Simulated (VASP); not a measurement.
Runs of VASP 6.6.1 on BN. The structure is that of space group P6_3/mmc (No. 194), or close to it. The cells are those of the table. 

```csv
cell,gap on the mesh (eV),pressure (GPa)
"a = 2.559, b = 2.559, c = 6.798 Å, angles 90.0, 90.0, 120.0°, 4 atoms",4.20,-13.6
"a = 2.412, b = 2.412, c = 6.407 Å, angles 90.0, 90.0, 120.0°, 4 atoms",4.39,34.2
"a = 2.579, b = 2.579, c = 6.850 Å, angles 90.0, 90.0, 120.0°, 4 atoms",(a),-17.8
"a = 2.456, b = 2.456, c = 6.523 Å, angles 90.0, 90.0, 120.0°, 4 atoms",4.34,16.3
"a = 2.477, b = 2.477, c = 6.580 Å, angles 90.0, 90.0, 120.0°, 4 atoms",4.32,(c)
"a = 2.519, b = 2.519, c = 6.691 Å, angles 90.0, 90.0, 120.0°, 4 atoms",4.26,(b)
"a = 2.539, b = 2.539, c = 6.745 Å, angles 90.0, 90.0, 120.0°, 4 atoms",4.23,-8.9
```

Alike in all rows: task single point; level PBE+D3(BJ); potentials or basis VASP PAW PBE potentials, release 64 (B, N); no spin polarisation; k mesh 12 × 12 × 4; cutoff (eV) 600; smearing gaussian 0.01 eV.

Question: Estimate the missing entries.

Answer: (a) 4.17; (b) -3.6; (c) 8.9.

Caveats: the stress differs along the axes, from -20 to -1 GPa (at least some runs); the stress differs along the axes, from 1 to 51 GPa (at least some runs); the stress differs along the axes, from -26 to -1 GPa (at least some runs); the stress differs along the axes, from 0 to 24 GPa (at least some runs); the stress differs along the axes, from -0 to 13 GPa (at least some runs); the cell stands under tension (at least some runs); the stress differs along the axes, from -13 to -1 GPa (at least some runs).

A k mesh can miss the band edges.

Cost: 7 timed runs behind this (PBE+D3(BJ) single point; inputs of 4 atoms) needed 14 to 50 s of wall time each (median 30 s), on one MPI rank of various AMD EPYC and Intel Xeon processors. Launch command: `mpirun -np 1 vasp_std > vasp.out`. The hosts were shared with other jobs, which can slow a run.
